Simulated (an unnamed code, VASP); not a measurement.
**One calculation of CuI, two programs**

```
CELL_PARAMETERS angstrom
3.69584 -3.67398 0.00000
3.69584 3.67398 0.00000
0.00000 0.00000 4.30700
ATOMIC_POSITIONS crystal
Cu 0.42044 0.57956 0.75000
Cu 0.57956 0.42044 0.25000
I 0.77004 0.22996 0.75000
I 0.22996 0.77004 0.25000
```

Change from the starting cell: equal xx and yy strain of -1 %.

Alike in both runs: task single point; functional LDA; k mesh 5 × 5 × 6; occupations fermi-dirac, width 0.02 eV; no spin polarisation.

|  | VASP | unnamed code |
| --- | --- | --- |
| version | VASP 6.6.1 | unnamed code |
| potentials or method | VASP PAW LDA potentials, release 64 (Cu, I), cutoff 520 eV | all-electron LAPW, scalar-relativistic |

VASP gave:

* gap on the k mesh at the Fermi level (eV): 0.93
* pressure (GPa): -2.6
* traceless stress, the component that is largest in VASP (GPa): 1.26
* rms of the force components (eV/Å): 0.087

Question: What did the unnamed code give for the same quantities?

Answer: gap on the k mesh at the Fermi level (eV): 0.90; pressure (GPa): -2.5; traceless stress, the component that is largest in VASP (GPa): 1.39; rms of the force components (eV/Å): 0.091.

LDA's correlation is that of Perdew and Zunger in VASP and of Perdew and Wang (1992) in the unnamed code. Atom by atom the forces differ by 0.009 eV/Å (rms over components). The unnamed code ran all-electron here, and VASP with PAW potentials.

Spin-orbit coupling is off throughout.

How long it took:

- unnamed code: 145 s of wall time on 1 thread of an Arm Neoverse V1, started by `dft run input.yaml --threads 1 --pin off --max-ram 6144MiB --backend cpu --events-out ev --progress --plain --runs-dir out`.

Each time is that of a single run on a shared host, so it is rough. A time includes anything else that the run computed. The unnamed code was a development build. These times show the scale of the cost.
